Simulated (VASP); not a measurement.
# PbS2 (P1) in VASP: single point with r2SCAN

Aim: the single point of PbS2 with r2SCAN.

All numbers are computed with VASP 6.6.1; they aren't measurements. Logs are shortened: lines on timing, memory, paths and dates and some standing lists are left out, and cuts for length are marked.

## (1) The cell of the first run

The typed cell holds 24 atoms: a = 9.518 Å, b = 9.518 Å, c = 9.518 Å, α = 60.00°, β = 60.00°, γ = 60.00°.

## (2) Single point, r2SCAN

POSCAR reads:

```
PbS2
1.0
    0.0000000000      6.7304100760      6.7304100760
    6.7304100760      0.0000000000      6.7304100760
    6.7304100760      6.7304100760      0.0000000000
Pb S
8 16
Direct
   -0.0008085689      0.0129171921     -0.0060326190
    0.0118857542      0.0026466441      0.4882767859
    0.0152795296      0.4826758642     -0.0012634446
    0.0029672783      0.4785911948      0.5192228944
    0.4741540209      0.0357040652     -0.0195681984
    0.4850454821      0.0001127717      0.5280009628
    0.5006561208      0.4868113477      0.0185950037
    0.5057784684      0.4986191721      0.4841098036
    0.1397692695      0.1397964596      0.0842185682
    0.4127730656      0.3567877697      0.3475546027
    0.0847846555      0.1837651029      0.5692133847
    0.4011020086      0.3870891923      0.8664368046
    0.1367860189      0.6237101384      0.1569758734
    0.3492265662      0.8767385543      0.4332842973
    0.0787995076      0.5915597943      0.6308267924
    0.3471914005      0.8740563255      0.8395631821
    0.6203574452      0.1643405064      0.1166037420
    0.9503466992      0.3679738637      0.3010428751
    0.5682832780      0.1079059807      0.6709062968
    0.8260816855      0.3733360184      0.9092522493
    0.6714966769      0.6989293293      0.1132248988
    0.8345400112      0.8876058713      0.3907459531
    0.6637202562      0.5713015190      0.6192959200
    0.9473267495      0.8075238267      0.8775578952
```

INCAR.step1 reads:

```
SYSTEM = PbS2
  ALGO = Normal
  EDIFF = 1E-4
  ENCUT = 520
  GGA = PE
  ISMEAR = -1
  LASPH = .True.
  LCHARG = .False.
  LREAL = Auto
  LWAVE = .True.
  NBANDS = 122
  NELM = 100
  PREC = Accurate
  SIGMA = 0.19
```

INCAR.step2 reads:

```
SYSTEM = PbS2
  ALGO = Normal
  EDIFF = 1E-6
  ENCUT = 520
  ISIF = 2
  ISMEAR = -1
  ISTART = 1
  LASPH = .True.
  LCHARG = .False.
  LMIXTAU = .True.
  LREAL = Auto
  LWAVE = .False.
  METAGGA = R2SCAN
  NBANDS = 122
  NELM = 100
  PREC = Accurate
  SIGMA = 0.19
```

KPOINTS reads:

```
k-points
0
Gamma
  2 2 2
  0 0 0
```

Potentials or basis: VASP PAW PBE potentials, release 64 (Pb_d, S).

Launch:

```sh
$ cat potpaw_PBE.64/Pb_d/POTCAR potpaw_PBE.64/S/POTCAR > POTCAR
$ cp INCAR.step1 INCAR
$ mpirun -np 1 vasp_std > vasp.out
$ cp INCAR.step2 INCAR
$ mpirun -np 1 vasp_std > vasp.out
```

OUTCAR:

```text
SYSTEM = PbS2
   EDIFF = 1E-6
   ENCUT = 520
   ISIF = 2
   ISMEAR = -1
   ISTART = 1
   LASPH = .True.
   LREAL = Auto
   METAGGA = R2SCAN
   NELM = 100
   PREC = Accurate

 ion  position               nearest neighbor table
   1  0.999  0.013  0.994-  16 2.75   9 2.79  20 2.84  17 2.95  24 3.00  13 3.05  22 3.10  11 3.33

   2  0.012  0.003  0.488-  11 2.67  14 2.67  18 2.90  22 3.06  24 3.09   9 3.14  15 3.26
   3  0.015  0.483  0.999-  18 2.37  24 2.55   9 2.68  21 2.84  15 2.93  12 3.01  20 3.06  13 3.27

   4  0.003  0.479  0.519-  15 2.34  11 2.36  23 2.65  13 2.83  20 3.06  18 3.07  22 3.19  10 3.20

   5  0.474  0.036  0.980-  19 2.43   9 2.60  12 2.77  21 2.78  17 3.20  16 3.34
   6  0.485  0.000  0.528-  16 2.47  19 2.61  22 2.72  14 2.76  10 2.82  11 3.20  17 3.21  23 3.36

   7  0.501  0.487  0.019-  17 2.51  20 2.53  10 2.56  12 2.75  13 2.84  16 3.07  23 3.13
   8  0.506  0.499  0.484-  23 2.87  10 2.90  12 2.99  14 3.00  21 3.05  19 3.09  15 3.35
   9  0.140  0.140  0.084-   5 2.60   3 2.68   1 2.79   2 3.14
  10  0.413  0.357  0.348-   7 2.56   6 2.82   8 2.90   4 3.20
  11  0.085  0.184  0.569-   4 2.36   2 2.67  18 2.79   6 3.20   1 3.33
  12  0.401  0.387  0.866-   7 2.75   5 2.77   8 2.99   3 3.01
  13  0.137  0.624  0.157-   4 2.83   7 2.84   1 3.05   3 3.27
  14  0.349  0.877  0.433-   2 2.67   6 2.76   8 3.00
  15  0.079  0.592  0.631-   4 2.34   3 2.93   2 3.26   8 3.35
  16  0.347  0.874  0.840-   6 2.47   1 2.75   7 3.07   5 3.34
  17  0.620  0.164  0.117-   7 2.51  20 2.79   1 2.95   5 3.20   6 3.21
  18  0.950  0.368  0.301-   3 2.37  11 2.79   2 2.90   4 3.07
  19  0.568  0.108  0.671-   5 2.43   6 2.61   8 3.09
  20  0.826  0.373  0.909-   7 2.53  17 2.79   1 2.84   4 3.06   3 3.06
  21  0.671  0.699  0.113-  24 2.74   5 2.78   3 2.84   8 3.05
  22  0.835  0.888  0.391-   6 2.72   2 3.06   1 3.10   4 3.19
  23  0.664  0.571  0.619-   4 2.65   8 2.87   7 3.13   6 3.36
  24  0.947  0.808  0.878-   3 2.55  21 2.74   1 3.00   2 3.09

  LATTYP: Found a face centered cubic cell.
 ALAT       =    13.4608201520

  Lattice vectors:

 A1 = (   0.0000000000,   6.7304100760,   6.7304100760)
 A2 = (   6.7304100760,   0.0000000000,   6.7304100760)
 A3 = (   6.7304100760,   6.7304100760,   0.0000000000)

Analysis of symmetry for initial positions (statically):
=====================================================================
 Subroutine PRICEL returns:
 Original cell was already a primitive cell.

 Routine SETGRP: Setting up the symmetry group for a
 face centered cubic supercell.

 Subroutine GETGRP returns: Found  1 space group operations
 (whereof  1 operations were pure point group operations)
 out of a pool of 48 trial point group operations.

The static configuration has the point symmetry C_1 .

Analysis of symmetry for dynamics (positions and initial velocities):
=====================================================================
 Subroutine PRICEL returns:
 Original cell was already a primitive cell.

 Routine SETGRP: Setting up the symmetry group for a
 face centered cubic supercell.

 Subroutine GETGRP returns: Found  1 space group operations
 (whereof  1 operations were pure point group operations)
 out of a pool of 48 trial point group operations.

The dynamic configuration has the point symmetry C_1 .

 Subroutine INISYM returns: Found  1 space group operations
 (whereof  1 operations are pure point group operations),
 and found     1 'primitive' translations

----------------------------------------------------------------------------------------

                                     Primitive cell

  volume of cell :     609.7539

  direct lattice vectors                    reciprocal lattice vectors
     0.000000000  6.730410076  6.730410076    -0.074289678  0.074289678  0.074289678
     6.730410076  0.000000000  6.730410076     0.074289678 -0.074289678  0.074289678
     6.730410076  6.730410076  0.000000000     0.074289678  0.074289678 -0.074289678

  length of vectors
     9.518237210  9.518237210  9.518237210     0.128673497  0.128673497  0.128673497

  position of ions in fractional coordinates (direct lattice)
     0.999191431  0.012917192  0.993967381
     0.011885754  0.002646644  0.488276786
     0.015279530  0.482675864  0.998736555
     0.002967278  0.478591195  0.519222894
     0.474154021  0.035704065  0.980431802
     0.485045482  0.000112772  0.528000963
[... 16 lines left out ...]
     0.663720256  0.571301519  0.619295920
     0.947326750  0.807523827  0.877557895

  ion indices of the primitive-cell ions
   primitive index   ion index
                 1           1
                 2           2
                 3           3
                 4           4
                 5           5
                 6           6
[... 16 lines left out ...]
                23          23
                24          24

----------------------------------------------------------------------------------------

 KPOINTS: k-points

Automatic generation of k-mesh.
 Grid dimensions read from file:
 generate k-points for:    2    2    2

 Generating k-lattice:

  Cartesian coordinates                     Fractional coordinates (reciprocal lattice)
    -0.037144839  0.037144839  0.037144839     0.500000000  0.000000000  0.000000000
     0.037144839 -0.037144839  0.037144839     0.000000000  0.500000000  0.000000000
     0.037144839  0.037144839 -0.037144839     0.000000000  0.000000000  0.500000000

  Length of vectors
     0.064336749  0.064336749  0.064336749

  Shift w.r.t. Gamma in fractional coordinates (k-lattice)
     0.000000000  0.000000000  0.000000000

 Subroutine IBZKPT returns following result:
 ===========================================

 Found      8 irreducible k-points:

 Following reciprocal coordinates:
            Coordinates               Weight
  0.000000  0.000000  0.000000      1.000000
  0.500000  0.000000  0.000000      1.000000
  0.000000  0.500000  0.000000      1.000000
  0.000000  0.000000  0.500000      1.000000
  0.500000  0.500000  0.500000      1.000000
  0.500000  0.500000  0.000000      1.000000
  0.000000  0.500000  0.500000      1.000000
  0.500000  0.000000  0.500000      1.000000
   k-points           NKPTS =      8   k-points in BZ     NKDIM =      8   number of bands    NBANDS=    122
   number of dos      NEDOS =    301   number of ions     NIONS =     24
   total plane-waves  NPLWV = 373248
   dimension x,y,z NGX =    72 NGY =   72 NGZ =   72
   dimension x,y,z NGXF=   144 NGYF=  144 NGZF=  144
   ions per type =               8  16
   NGX,Y,Z   is equivalent  to a cutoff of  12.58, 12.58, 12.58 a.u.
   NGXF,Y,Z  is equivalent  to a cutoff of  25.15, 25.15, 25.15 a.u.
 SYSTEM =  PbS2
   PREC   = accura    normal or accurate (medium, high low for compatibility)
   ISTART =      1    job   : 0-new  1-cont  2-samecut
   ICHARG =      0    charge: 1-file 2-atom 10-const
   ISPIN  =      1    spin polarized calculation?
   LNONCOLLINEAR =      F non collinear calculations
   LSORBIT =      F    spin-orbit coupling
   LASPH  =      T    aspherical Exc in radial PAW
   ENCUT  =  520.0 eV  38.22 Ry    6.18 a.u.  17.70 17.70 17.70*2*pi/ulx,y,z
   NELM   =    100;   NELMIN=  2; NELMDL=  0     # of ELM steps
   EDIFF  = 0.1E-05   stopping-criterion for ELM
   LREAL  =      T    real-space projection
   EDIFFG = 0.1E-04   stopping-criterion for IOM
   NSW    =      0    number of steps for IOM
   IBRION =     -1    ionic relax: 0-MD 1-quasi-New 2-CG
   NFREE  =      0    steps in history (QN), initial steepest desc. (CG)
   ISIF   =      2    stress and relaxation
   ISYM   =      2    0-nonsym 1-usesym 2-fastsym
   POTIM  = 0.5000    time-step for ionic-motion
   TEBEG  =    0.0;   TEEND  =   0.0 temperature during run
   PSTRESS=    0.0 pullay stress
   NELECT =     208.0000    total number of electrons
   NUPDOWN=      -1.0000    fix difference up-down
   EMIN   =  10.00;   EMAX   =-10.00  energy-range for DOS
   EFERMI =   0.00;   METHOD = LEGACY
   ISMEAR =    -1;   SIGMA  =   0.19  broadening in eV -4-tet -1-fermi 0-gaus
   EFERMI_NEDOS =   21; number of points for ismear=-14 and -15
   IALGO  =     38    algorithm
   IMIX   =      4    mixing-type and parameters
     AMIX     =   0.40;   BMIX     =  1.00
     AMIX_MAG =   1.60;   BMIX_MAG =  1.00
  volume/ion in A,a.u.               =      25.41       171.45
  Fermi-wavevector in a.u.,A,eV,Ry     =   1.143873  2.161606 17.802476  1.308445
  Thomas-Fermi vector in A             =   2.280567
   LORBIT       =      0    0 simple, 1 ext, 2 COOP (PROOUT), +10 PAW based schemes
   METAGGA = R2SCAN    functional components
   LHFCALC =     F    Hartree Fock is set to
   AEXX    =    0.0000 exact exchange contribution
   IVDW    =     0    specifies the selected vdW correction
   LEPSILON=     F    determine dielectric tensor
   LRPA    =     F    only Hartree local field effects (RPA)
 non-spin polarized calculation
  energy-cutoff  :      520.00
  volume of cell :      609.75
 maximum number of plane-waves:     16446
 NGX is ok and might be reduce to    72
   NGX = 35   NGY = 35   NGZ = 35

 number of electron     208.0000003 magnetization

 Free energy of the ion-electron system (eV)
  ---------------------------------------------------
  ext. energy  EPLUGINS =         0.00000000
  ---------------------------------------------------
  free energy    TOTEN  =      -572.44068750 eV

  energy without entropy =     -570.25083117  energy(sigma->0) =     -571.34575934

 E-fermi :   4.1241     XC(G=0):  -9.8675

 val. band max:        4.1209783243   @ k =   0.0000   0.5000   0.5000
 cond. band min:       4.1379151089   @ k =   0.0000   0.0000   0.0000
 fundamental gap:      0.0169367846
 Fermi energy:         4.1240512759

 k-point     1 :       0.0000    0.0000    0.0000
  band No.  band energies     occupation
      1     -13.5954      2.00000
      2     -13.5238      2.00000
      3     -13.4780      2.00000
      4     -13.3546      2.00000
      5     -13.2511      2.00000
      6     -13.2272      2.00000
[... 108 lines left out ...]
    115       7.5799      0.00000
    116       7.7010      0.00000
[... 831 lines left out ...]
    115       7.8535      0.00000
    116       7.9427      0.00000
 [bands above 116 left out]

------------------------ aborting loop because EDIFF is reached ----------------------------------------

  FORCE on cell =-STRESS in cart. coord.  units (eV):
  Direction    XX          YY          ZZ          XY          YZ          ZX
  --------------------------------------------------------------------------------------
  -------------------------------------------------------------------------------------
  Total       22.8934228     15.2842421      7.6004050      2.8509719     -4.2588032      5.2590700
  in kB       60.1543082     40.1605745     19.9706751      7.4911577    -11.1903477     13.8186292
  external PRESSURE =      40.0951859 kB  Pullay stress =       0.0000000 kB

 VOLUME and BASIS-vectors are now :
 -----------------------------------------------------------------------------
  energy-cutoff  :      520.00
  volume of cell :      609.75
      direct lattice vectors                 reciprocal lattice vectors
     0.000000000  6.730410076  6.730410076    -0.074289678  0.074289678  0.074289678
     6.730410076  0.000000000  6.730410076     0.074289678 -0.074289678  0.074289678
     6.730410076  6.730410076  0.000000000     0.074289678  0.074289678 -0.074289678

 POSITION                                       TOTAL-FORCE (eV/Angst)
 -----------------------------------------------------------------------------------
      6.77675     13.41478      6.81191        -0.220691      0.194732     -0.635476
      3.30412      3.36630      0.09781        -0.449950     -0.566536     -0.981648
      9.97051      6.82474      3.35144        -1.679715     -1.091477      1.161110
      6.71570      3.51455      3.24109         0.118012     -2.509197      0.394163
      6.83901      9.78996      3.43155         0.788927      1.214577     -0.522444
      3.55442      6.81822      3.26531        -1.346895     -0.693338      0.483980
[... 16 lines left out ...]
      8.01321      8.63522      8.31220        -0.310927     -0.069886      0.472337
     11.34129     12.28222     11.81086         0.627321     -0.722679      0.036811
 -----------------------------------------------------------------------------------
    total drift:                                0.010022      0.004809      0.002605

  FREE ENERGIE OF THE ION-ELECTRON SYSTEM (eV)
  ---------------------------------------------------
  free  energy   TOTEN  =      -572.4406874988 eV

  energy  without entropy=     -570.2508311736  energy(sigma->0) =     -571.34575934
```

Run time: 1.8 h. Hardware: 1 thread of Oxide Virtual Turin-like, shared host; peak memory 1 GiB.

Results:

```yaml
Free_energy: -572.4407 eV
Pressure: 4.0 GPa
Largest_force: 2.728 eV/Å
Band_gap_on_the_k_mesh: zero (bands 104 and 105 overlap by 0.23 eV)
```

Forces in eV/Å, atoms in the order of the input:
```
Pb  -0.221  0.195 -0.635
Pb  -0.450 -0.567 -0.982
Pb  -1.680 -1.091  1.161
Pb   0.118 -2.509  0.394
Pb   0.789  1.215 -0.522
Pb  -1.347 -0.693  0.484
Pb   1.222 -2.329  0.723
Pb   0.410  0.209  0.251
S   -0.885  0.529 -0.676
S    0.323  0.847 -0.469
S   -0.392  1.388 -0.668
S    0.497 -0.787  0.196
S    0.755  0.355 -0.215
S   -0.559  0.256  0.004
S    1.080  1.379  1.068
S    0.065  0.948 -1.101
S   -1.518  0.811 -0.949
S    1.231  0.855 -1.210
S   -0.283 -0.205  1.745
S    0.163  0.755  0.482
S    0.334 -0.327  0.536
S    0.032 -0.440 -0.125
S   -0.311 -0.070  0.472
S    0.627 -0.723  0.037
```

Caveat: the k points lie up to 0.40 Å⁻¹ apart; the atoms stand as in a frame of molecular dynamics; the structure was generated, so it needn't be the stable form of PbS2; semilocal functionals underestimate gaps, and a narrow one can read as zero; the PAW data sets were made with another functional, which shifts forces and pressure a little; spin-orbit coupling is left out, which moves the levels of the heavy elements.
